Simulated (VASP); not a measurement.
# Ga2GeO5 (F-43m) in VASP: relaxation of cell and atoms with PBE

Aim: the relaxation of cell and atoms of Ga2GeO5 with PBE.

Everything below comes from runs of VASP 6.6.1. Logs are shortened: lines on timing, memory, paths and dates and some standing lists are left out, and cuts for length are marked.

## 1. The cell of the first run

Symmetry: F-43m, No. 216, cubic system. The conventional cell has a = 7.943 Å, b = 7.943 Å, c = 7.943 Å, α = 90.00°, β = 90.00°, γ = 90.00°. Within 4.3 Å of Ga (site symmetry -43m) lie 18 O at 3.30 to 3.97 Å and 4 Ga at 3.44 Å and 4 Ge at 3.44 Å. Within 2.3 Å of Ga (site symmetry -43m) lie 4 O at 1.75 Å. Ge (site symmetry -43m) has 16 O at 3.29 to 3.44 Å and 10 Ga at 3.44 to 3.97 Å within 4.3 Å. O (site symmetry 3m) has 1 O at 1.69 Å and 1 Ga at 1.75 Å within 2.2 Å. Within 2.2 Å of O (site symmetry -43m) lie 4 O at 1.69 Å.

The cell was generated, and may not be a known phase.

## 2. Relaxation of cell and atoms, PBE

File INCAR:

```
SYSTEM = Ga2GeO5
PREC = Accurate
ENCUT = 600
EDIFF = 1E-7
ISMEAR = 0
SIGMA = 0.15
LREAL = .FALSE.
LASPH = .TRUE.
NELM = 120
ALGO = Normal
ISIF = 3
LWAVE = .FALSE.
LCHARG = .FALSE.
GGA = PE
IBRION = 2
NSW = 36
EDIFFG = -0.08
GGA_COMPAT = .FALSE.
NELMIN = 4
```

File KPOINTS:

```
regular mesh
0
G
  3 3 3
  0 0 0
```

File POSCAR:

```
Ga2GeO5
1.0
    0.0000000000      3.9713044800      3.9713044800
    3.9713044800      0.0000000000      3.9713044800
    3.9713044800      3.9713044800      0.0000000000
Ga Ge O
2 1 5
Direct
    0.5000000000      0.5000000000      0.5000000000
    0.7500000000      0.7500000000      0.7500000000
    0.2500000000      0.2500000000      0.2500000000
    0.8771891800      0.8771891800      0.8771891800
    0.8771891800      0.8771891800      0.3684324500
    0.8771891800      0.3684324500      0.8771891800
    0.3684324500      0.8771891800      0.8771891800
    0.0000000000      0.0000000000      0.0000000000
```

Potentials or basis: VASP PAW PBE potentials, release 64 (Ga_d, Ge_d, O).

The run is started by

```console
> cat potpaw_PBE.64/Ga_d/POTCAR potpaw_PBE.64/Ge_d/POTCAR potpaw_PBE.64/O/POTCAR > POTCAR
> mpirun -np 1 vasp_std > vasp.out
```

OUTCAR:

```text
SYSTEM = Ga2GeO5
   PREC = Accurate
   ENCUT = 600
   EDIFF = 1E-7
   ISMEAR = 0
   LREAL = .FALSE.
   LASPH = .TRUE.
   NELM = 120
   ISIF = 3
   GGA = PE
   IBRION = 2
   NSW = 36
   EDIFFG = -0.08
   NELMIN = 4

 ion  position               nearest neighbor table
   1  0.500  0.500  0.500-
   2  0.750  0.750  0.750-   4 1.75   5 1.75   6 1.75   7 1.75
   3  0.250  0.250  0.250-
   4  0.877  0.877  0.877-   8 1.69   2 1.75
   5  0.877  0.877  0.368-   8 1.69   2 1.75
   6  0.877  0.368  0.877-   8 1.69   2 1.75
   7  0.368  0.877  0.877-   8 1.69   2 1.75
   8  0.000  0.000  0.000-   5 1.69   6 1.69   7 1.69   4 1.69

  LATTYP: Found a face centered cubic cell.
 ALAT       =     7.9426089600

  Lattice vectors:

 A1 = (   0.0000000000,   3.9713044800,   3.9713044800)
 A2 = (   3.9713044800,   0.0000000000,   3.9713044800)
 A3 = (   3.9713044800,   3.9713044800,   0.0000000000)

Analysis of symmetry for initial positions (statically):
=====================================================================
 Subroutine PRICEL returns:
 Original cell was already a primitive cell.

 Routine SETGRP: Setting up the symmetry group for a
 face centered cubic supercell.

 Subroutine GETGRP returns: Found 24 space group operations
 (whereof 24 operations were pure point group operations)
 out of a pool of 48 trial point group operations.

The static configuration has the point symmetry T_d .

Analysis of symmetry for dynamics (positions and initial velocities):
=====================================================================
 Subroutine PRICEL returns:
 Original cell was already a primitive cell.

 Routine SETGRP: Setting up the symmetry group for a
 face centered cubic supercell.

 Subroutine GETGRP returns: Found 24 space group operations
 (whereof 24 operations were pure point group operations)
 out of a pool of 48 trial point group operations.

The dynamic configuration has the point symmetry T_d .

 Subroutine INISYM returns: Found 24 space group operations
 (whereof 24 operations are pure point group operations),
 and found     1 'primitive' translations

----------------------------------------------------------------------------------------

                                     Primitive cell

  volume of cell :     125.2649

  direct lattice vectors                    reciprocal lattice vectors
     0.000000000  3.971304480  3.971304480    -0.125903215  0.125903215  0.125903215
[... 66 lines left out ...]
   NGXF,Y,Z  is equivalent  to a cutoff of  28.42, 28.42, 28.42 a.u.
 SYSTEM =  Ga2GeO5
   PREC   = accura    normal or accurate (medium, high low for compatibility)
   ISTART =      0    job   : 0-new  1-cont  2-samecut
   ICHARG =      2    charge: 1-file 2-atom 10-const
   ISPIN  =      1    spin polarized calculation?
   LNONCOLLINEAR =      F non collinear calculations
   LSORBIT =      F    spin-orbit coupling
   LASPH  =      T    aspherical Exc in radial PAW
   ENCUT  =  600.0 eV  44.10 Ry    6.64 a.u.  11.22 11.22 11.22*2*pi/ulx,y,z
   NELM   =    120;   NELMIN=  4; NELMDL= -5     # of ELM steps
   EDIFF  = 0.1E-06   stopping-criterion for ELM
   LREAL  =      F    real-space projection
   EDIFFG = -.8E-01   stopping-criterion for IOM
   NSW    =     36    number of steps for IOM
   IBRION =      2    ionic relax: 0-MD 1-quasi-New 2-CG
   NFREE  =      1    steps in history (QN), initial steepest desc. (CG)
   ISIF   =      3    stress and relaxation
   ISYM   =      2    0-nonsym 1-usesym 2-fastsym
   POTIM  = 0.5000    time-step for ionic-motion
   TEBEG  =    0.0;   TEEND  =   0.0 temperature during run
   PSTRESS=    0.0 pullay stress
   NELECT =      70.0000    total number of electrons
   NUPDOWN=      -1.0000    fix difference up-down
   EMIN   =  10.00;   EMAX   =-10.00  energy-range for DOS
   EFERMI =   0.00;   METHOD = LEGACY
   ISMEAR =     0;   SIGMA  =   0.15  broadening in eV -4-tet -1-fermi 0-gaus
   EFERMI_NEDOS =   21; number of points for ismear=-14 and -15
   IALGO  =     38    algorithm
   IMIX   =      4    mixing-type and parameters
     AMIX     =   0.40;   BMIX     =  1.00
     AMIX_MAG =   1.60;   BMIX_MAG =  1.00
  volume/ion in A,a.u.               =      15.66       105.67
  Fermi-wavevector in a.u.,A,eV,Ry     =   1.348438  2.548178 24.739271  1.818285
  Thomas-Fermi vector in A             =   2.476107
   LORBIT       =      0    0 simple, 1 ext, 2 COOP (PROOUT), +10 PAW based schemes
   GGA     = PE    functional components
   LHFCALC =     F    Hartree Fock is set to
   AEXX    =    0.0000 exact exchange contribution
   IVDW    =     0    specifies the selected vdW correction
   LEPSILON=     F    determine dielectric tensor
   LRPA    =     F    only Hartree local field effects (RPA)
 conjugate gradient relaxation of ions
 non-spin polarized calculation
 Gauss-broadening in eV      SIGMA  =   0.15
  energy-cutoff  :      600.00
  volume of cell :      125.26
 maximum number of plane-waves:      4279
 NGX is ok and might be reduce to    48

--------------------------------------- Ionic step        1  -------------------------------------------

 number of electron      69.9999986 magnetization

 Free energy of the ion-electron system (eV)
  ---------------------------------------------------
  ext. energy  EPLUGINS =         0.00000000
  ---------------------------------------------------
  free energy    TOTEN  =       -30.72587236 eV

  energy without entropy =      -30.66021721  energy(sigma->0) =      -30.69304479

------------------------ aborting loop because EDIFF is reached ----------------------------------------

  FORCE on cell =-STRESS in cart. coord.  units (eV):
  Direction    XX          YY          ZZ          XY          YZ          ZX
  --------------------------------------------------------------------------------------
  -------------------------------------------------------------------------------------
  Total        6.0673776      6.0673776      6.0673776     -0.0000000     -0.0000000      0.0000000
  in kB       77.6036335     77.6036335     77.6036335     -0.0000000     -0.0000000      0.0000000
  external PRESSURE =      77.6036335 kB  Pullay stress =       0.0000000 kB
[... 113 lines left out ...]
--------------------------------------- Ionic step        4  -------------------------------------------

 number of electron      70.0000014 magnetization

 Free energy of the ion-electron system (eV)
  ---------------------------------------------------
  ext. energy  EPLUGINS =         0.00000000
  ---------------------------------------------------
  free energy    TOTEN  =       -31.05438256 eV

  energy without entropy =      -30.98792852  energy(sigma->0) =      -31.02115554

 E-fermi :   1.9291     XC(G=0):  -9.2562

 val. band max:        1.9259624701   @ k =  -0.3333   0.3333   0.0000
 cond. band min:       2.0899882802   @ k =   0.3333   0.0000   0.0000
 fundamental gap:      0.1640258101
 Fermi energy:         1.9291094414

 k-point     1 :       0.0000    0.0000    0.0000
  band No.  band energies     occupation
      1     -24.4312      2.00000
      2     -24.4312      2.00000
      3     -24.4312      2.00000
      4     -24.4290      2.00000
      5     -24.4290      2.00000
      6     -19.8487      2.00000
[... 204 lines left out ...]
  FREE ENERGIE OF THE ION-ELECTRON SYSTEM (eV)
  ---------------------------------------------------
  free  energy   TOTEN  =       -31.0543825570 eV

  energy  without entropy=      -30.9879285236  energy(sigma->0) =      -31.02115554

 reached required accuracy - stopping structural energy minimisation
```

OSZICAR:

```text
N       E                     dE             d eps       ncg     rms          rms(c)
DAV:   1     0.877743411514E+03    0.87774E+03   -0.36214E+04   388   0.333E+03
DAV:   2     0.148284214003E+03   -0.72946E+03   -0.70784E+03   360   0.859E+02
DAV:   3    -0.235278072500E+02   -0.17181E+03   -0.16731E+03   408   0.249E+02
[... 51 lines left out ...]
DAV:   7    -0.310543796833E+02    0.11540E-03   -0.54073E-04   510   0.150E-01    0.203E-02
DAV:   8    -0.310543836486E+02   -0.39653E-05   -0.33302E-05   374   0.511E-02    0.142E-02
DAV:   9    -0.310543826733E+02    0.97535E-06   -0.57316E-06   458   0.257E-02    0.360E-03
DAV:  10    -0.310543825829E+02    0.90396E-07   -0.17573E-06   406   0.910E-03    0.137E-03
DAV:  11    -0.310543825570E+02    0.25902E-07   -0.12698E-07   178   0.281E-03
   4 F= -.31054383E+02 E0= -.31021156E+02  d E =-.222349E-01
```

CONTCAR:

```text
Ga2GeO5
   1.00000000000000
    -0.0000000000000000    4.0951201055710049    4.0951201055710049
     4.0951201055710049   -0.0000000000000000    4.0951201055710049
     4.0951201055710049    4.0951201055710049   -0.0000000000000000
  Ga              Ge              O
     2     1     5
Direct
     0.5000000000000000    0.5000000000000000    0.5000000000000000
     0.7500000000000000    0.7500000000000000    0.7500000000000000
     0.2500000000000000    0.2500000000000000    0.2500000000000000
     0.8791848640555802    0.8791848640555802    0.8791848640555802
     0.8791848640555802    0.8791848640555802    0.3624453978332658
     0.8791848640555802    0.3624453978332658    0.8791848640555802
     0.3624453978332658    0.8791848640555802    0.8791848640555802
     0.0000000000000000    0.0000000000000000    0.0000000000000000

  0.00000000E+00  0.00000000E+00  0.00000000E+00
  0.00000000E+00  0.00000000E+00  0.00000000E+00
  0.00000000E+00  0.00000000E+00  0.00000000E+00
  0.00000000E+00  0.00000000E+00  0.00000000E+00
  0.00000000E+00  0.00000000E+00  0.00000000E+00
  0.00000000E+00  0.00000000E+00  0.00000000E+00
  0.00000000E+00  0.00000000E+00  0.00000000E+00
  0.00000000E+00  0.00000000E+00  0.00000000E+00
```

Run time: 3.1 min. Hardware: 1 thread of Intel Xeon 8481C, shared host; peak memory 0.35 GiB.

What came out:

- Free energy: -31.0544 eV
- Relaxed volume: 17.17 Å³/atom
- Relaxed cell: a = 5.791 Å, b = 5.791 Å, c = 5.791 Å, α = 60.00°, β = 60.00°, γ = 60.00°
- Space group after relaxing (to 0.1 Å): F-43m (No. 216)
- Energy gained by relaxing: 41.1 meV/atom
- Ionic steps: 4
- Pressure after relaxing: 0.0 GPa
- Largest force after relaxing: 0.052 eV/Å
- Band gap on the k mesh: zero (bands 35 and 36 overlap by 0.23 eV)

Forces in eV/Å, atoms in the order of the input:
```
Ga   0.000  0.000  0.000
Ga   0.000  0.000  0.000
Ge   0.000  0.000  0.000
O   -0.030 -0.030 -0.030
O    0.030  0.030 -0.030
O    0.030 -0.030  0.030
O   -0.030  0.030  0.030
O    0.000  0.000  0.000
```

Step by step:
```tsv
step	energy change (eV)	largest force (eV/Å)	pressure (GPa)	volume (Å³)
1	0.0000	1.2899	7.76	125.26
2	-0.2475	0.9220	-1.20	139.52
3	-0.3063	0.3941	1.07	134.67
4	-0.3285	0.0525	0.01	137.35
```

Final structure:
```xyz
8
Lattice="0.0000 4.0951 4.0951 4.0951 0.0000 4.0951 4.0951 4.0951 0.0000" Properties=species:S:1:pos:R:3 pbc="T T T"
Ga    4.0951    4.0951    4.0951
Ga    6.1427    6.1427    6.1427
Ge    2.0476    2.0476    2.0476
O     7.2007    7.2007    7.2007
O     5.0846    5.0846    7.2007
O     5.0846    7.2007    5.0846
O     7.2007    5.0846    5.0846
O     0.0000    0.0000    0.0000
```

Caveat: the k points lie up to 0.44 Å⁻¹ apart in the final cell; semilocal functionals underestimate gaps, and a narrow one can read as zero; the relaxation stopped at a loose force limit of 0.08 eV/Å, so its end isn't a converged minimum.

The gap in the log of VASP goes by the Fermi energy; the results here count the filled bands.